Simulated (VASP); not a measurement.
# MgSe (I-4m2) in VASP: further runs, part 2 of 2

VASP 6.6.1.

### Step 4. Single point, PBE (uniaxial z strain -1.0%)

INCAR

```
SYSTEM = MgSe
ALGO = Normal
EDIFF = 1E-6
ENCUT = 600
GGA = PE
GGA_COMPAT = .False.
ISIF = 2
ISMEAR = -1
LASPH = .True.
LCHARG = .False.
LREAL = .False.
LWAVE = .False.
NBANDS = 11
NELM = 120
PREC = Accurate
SIGMA = 0.02
```

KPOINTS

```
k-points
0
Gamma
  8 8 8
  0 0 0
```

POSCAR

```
MgSe
1.0
    0.0000000000      2.9735414862      2.9438060713
    2.9735414862      0.0000000000      2.9438060713
    2.9735414862      2.9735414862      0.0000000000
Mg Se
1 1
Direct
    0.0000000000      0.0000000000      0.0000000000
    0.2500000000      0.2500000000      0.2500000000
```

Potentials or basis: VASP PAW PBE potentials, release 64 (Mg, Se).

Launch:

```sh
$ cat potpaw_PBE.64/Mg/POTCAR potpaw_PBE.64/Se/POTCAR > POTCAR
$ mpirun -np 1 vasp_std > vasp.out
```

OUTCAR:

```text
SYSTEM = MgSe
   EDIFF = 1E-6
   ENCUT = 600
   GGA = PE
   ISIF = 2
   ISMEAR = -1
   LASPH = .True.
   LREAL = .False.
   NELM = 120
   PREC = Accurate

 ion  position               nearest neighbor table
   1  0.000  0.000  0.000-   2 2.57   2 2.57   2 2.57   2 2.57
   2  0.250  0.250  0.250-   1 2.57   1 2.57   1 2.57   1 2.57

  LATTYP: Found a body centered tetragonal cell.
 ALAT       =     4.2052226981
 C/A-ratio  =     1.4000714267

  Lattice vectors:

 A1 = (   0.0000000000,  -2.9735414862,  -2.9438060713)
 A2 = (   0.0000000000,   2.9735414862,  -2.9438060713)
 A3 = (   2.9735414862,   0.0000000000,   2.9438060713)

Analysis of symmetry for initial positions (statically):
=====================================================================
 Subroutine PRICEL returns:
 Original cell was already a primitive cell.

 Routine SETGRP: Setting up the symmetry group for a
 body centered tetragonal supercell.

 Subroutine GETGRP returns: Found  8 space group operations
 (whereof  8 operations were pure point group operations)
 out of a pool of 16 trial point group operations.

The static configuration has the point symmetry D_2d.

Analysis of symmetry for dynamics (positions and initial velocities):
[... 164 lines left out ...]
 Fermi energy:         1.1845135122

 k-point     1 :       0.0000    0.0000    0.0000
  band No.  band energies     occupation
      1     -10.9054      2.00000
      2       0.7187      2.00000
      3       0.7187      2.00000
      4       0.7458      2.00000
      5       3.4104      0.00000
      6       7.8657      0.00000
      7       7.8657      0.00000
      8       7.8709      0.00000
      9      10.9551      0.00000
     10      11.1214      0.00000
     11      12.4621      0.00000
[... 309 lines left out ...]
 k-point    24 :       0.3750    0.0000    0.1250
  band No.  band energies     occupation
      1     -10.4488      2.00000
      2      -1.8737      2.00000
      3       0.1383      2.00000
      4       0.2393      2.00000
      5       5.5262      0.00000
      6       7.2158      0.00000
      7       8.1605      0.00000
      8       8.4751      0.00000
      9      10.7587      0.00000
     10      12.3427      0.00000
     11      12.5111      0.00000

 [... further k-points ...]
[... 5 lines left out ...]
  --------------------------------------------------------------------------------------
  -------------------------------------------------------------------------------------
  Total        0.5036950      0.5036950      0.5571394      0.0000000      0.0000000      0.0000000
  in kB       15.5021172     15.5021172     17.1469643      0.0000000      0.0000000      0.0000000
  external PRESSURE =      16.0503996 kB  Pullay stress =       0.0000000 kB

 VOLUME and BASIS-vectors are now :
 -----------------------------------------------------------------------------
  energy-cutoff  :      600.00
  volume of cell :       52.06
      direct lattice vectors                 reciprocal lattice vectors
     0.000000000  2.973541486  2.943806071    -0.168149663  0.168149663  0.169848145
     2.973541486  0.000000000  2.943806071     0.168149663 -0.168149663  0.169848145
     2.973541486  2.973541486  0.000000000     0.168149663  0.168149663 -0.169848145

 POSITION                                       TOTAL-FORCE (eV/Angst)
 -----------------------------------------------------------------------------------
      0.00000      0.00000      0.00000        -0.000000     -0.000000     -0.000000
      1.48677      1.48677      1.47190         0.000000      0.000000      0.000000
 -----------------------------------------------------------------------------------
    total drift:                                0.000000      0.000000      0.000000

  FREE ENERGIE OF THE ION-ELECTRON SYSTEM (eV)
  ---------------------------------------------------
  free  energy   TOTEN  =        -7.5113161176 eV

  energy  without entropy=       -7.5113161176  energy(sigma->0) =       -7.51131612
```

OSZICAR:

```text
N       E                     dE             d eps       ncg     rms          rms(c)
DAV:   1     0.286132306497E+02    0.28613E+02   -0.35853E+03  1314   0.644E+02
DAV:   2    -0.560003458850E+01   -0.34213E+02   -0.32987E+02  1535   0.984E+01
DAV:   3    -0.784487885827E+01   -0.22448E+01   -0.22410E+01  1618   0.279E+01
DAV:   4    -0.786138162836E+01   -0.16503E-01   -0.16502E-01  1505   0.283E+00
DAV:   5    -0.786151827092E+01   -0.13664E-03   -0.13664E-03  1600   0.258E-01    0.300E+00
DAV:   6    -0.754067024894E+01    0.32085E+00   -0.66878E-01  1397   0.290E+00    0.183E+00
DAV:   7    -0.750602406464E+01    0.34646E-01   -0.25586E-01  1523   0.194E+00    0.103E+00
DAV:   8    -0.751144256661E+01   -0.54185E-02   -0.14225E-02  1463   0.625E-01    0.372E-01
DAV:   9    -0.751119504844E+01    0.24752E-03   -0.52131E-04  1526   0.110E-01    0.194E-01
DAV:  10    -0.751130442655E+01   -0.10938E-03   -0.51808E-04  1445   0.960E-02    0.271E-02
DAV:  11    -0.751131436068E+01   -0.99341E-05   -0.61121E-05  1520   0.309E-02    0.275E-02
DAV:  12    -0.751131606897E+01   -0.17083E-05   -0.70032E-06  1553   0.115E-02    0.246E-03
DAV:  13    -0.751131611762E+01   -0.48645E-07   -0.10672E-07   931   0.181E-03
   1 F= -.75113161E+01 E0= -.75113161E+01  d E =-.120230E-11
```

Run time: 24 s. Hardware: 1 thread of AMD EPYC 9R45 (Zen 5), shared host; peak memory 0.2 GiB.

What came out:

* Free energy: -7.5113 eV
* Pressure: 1.6 GPa
* Band gap on the k mesh: 2.66 eV, direct

Stress tensor (GPa, compression positive):
```
1.55 0.00 0.00
0.00 1.55 0.00
0.00 0.00 1.71
```

Caveat: the cell differs from its parent crystal (uniaxial z strain -1.0%).

### Step 5. Overview

| cell | k mesh | smearing | gap on the mesh (eV) | pressure (GPa) |
| --- | --- | --- | --- | --- |
| a = 4.290, b = 4.290, c = 4.205 Å, angles 60.7, 60.7, 58.7°, 2 atoms | 4 × 4 × 4 | gaussian 0.01 eV | 2.42 | -0.6 |
| a = 4.163, b = 4.163, c = 4.205 Å, angles 59.7, 59.7, 60.7°, 2 atoms | 8 × 8 × 8 | fermi-dirac 0.02 eV | 2.69 | 2.1 |
| a = 4.184, b = 4.184, c = 4.205 Å, angles 59.8, 59.8, 60.3°, 2 atoms | 8 × 8 × 8 | fermi-dirac 0.02 eV | 2.66 | 1.6 |

Alike in all rows: task single point; level PBE; potentials or basis VASP PAW PBE potentials, release 64 (Mg, Se); no spin polarisation; cutoff (eV) 600.

Caveats: some runs use coarse meshes.

Absolute energies hang on the potentials; compare differences alone.
